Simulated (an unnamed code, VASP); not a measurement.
## Two plane-wave programs on CoO

```
Co O
1.0
     3.28531    0.00000    0.00000
    -1.64266    2.84517    0.00000
     0.00000    0.00000    5.29468
Co O
2 2
Cartesian
  0.0000 0.0000 0.0030
  0.0000 1.8968 2.6504
  0.0000 0.0000 1.9825
  0.0000 1.8968 4.6298
```

Alike in both runs: task relaxation of cell and atoms; functional PBE; k mesh 12 × 12 × 6; occupations gaussian, width 0.02 eV; collinear spin; Hubbard terms Co d U = 3.32 eV.

```csv
,VASP,unnamed code
version,VASP 6.6.1,unnamed code
potentials or method,"VASP PAW PBE potentials, release 64 (Co, O)","scalar-relativistic, plane waves, PAW"
plane-wave cutoff (eV),600,420
valence electrons in the cell,30,46
```

The unnamed code gave:

| Property | Result |
| --- | --- |
| gap on the k mesh at the Fermi level, each at its own relaxed structure (eV) | 1.12 |
| net moment per atom (μB) | 0.00 |
| size of the moment on the site where the two differ most (μB) | 2.43 |
| relaxed volume (Å³/atom) | 12.37 |
| relaxed length of the cell vector where the two differ most in proportion (Å) | 5.295 |

Question: Which values does VASP return?

Answer: gap on the k mesh at the Fermi level, each at its own relaxed structure (eV): 1.21; net moment per atom (μB): 0.00; size of the moment on the site where the two differ most (μB): 2.65; relaxed volume (Å³/atom): 12.20; relaxed length of the cell vector where the two differ most in proportion (Å): 5.265.

Site moments also hang on the region over which each program counts them. The programs project onto different local orbitals, so the same U acts differently, and such runs can settle in different states. VASP's potentials hold 30 valence electrons a cell and the unnamed code's 46, so a difference there can come from the potentials and not from the codes.

Cost of the runs:

|  | VASP | unnamed code |
| --- | --- | --- |
| wall time | not given | 77 s |
| run on | 1 core | 1 thread |
| processor | Intel Xeon 6975P-C (Granite Rapids) | Intel Xeon 6975P-C (Granite Rapids) |
| launch command | `mpirun -np 1 vasp_std > vasp.out` | `dft run input.yaml --threads 1 --pin off --max-ram 2560MiB --backend cpu --events-out ev --progress --plain --runs-dir out` |

Each run was timed once on a shared host, so it is rough. The unnamed code's time covers its whole relaxation, of 3 steps. The unnamed code was a development build.
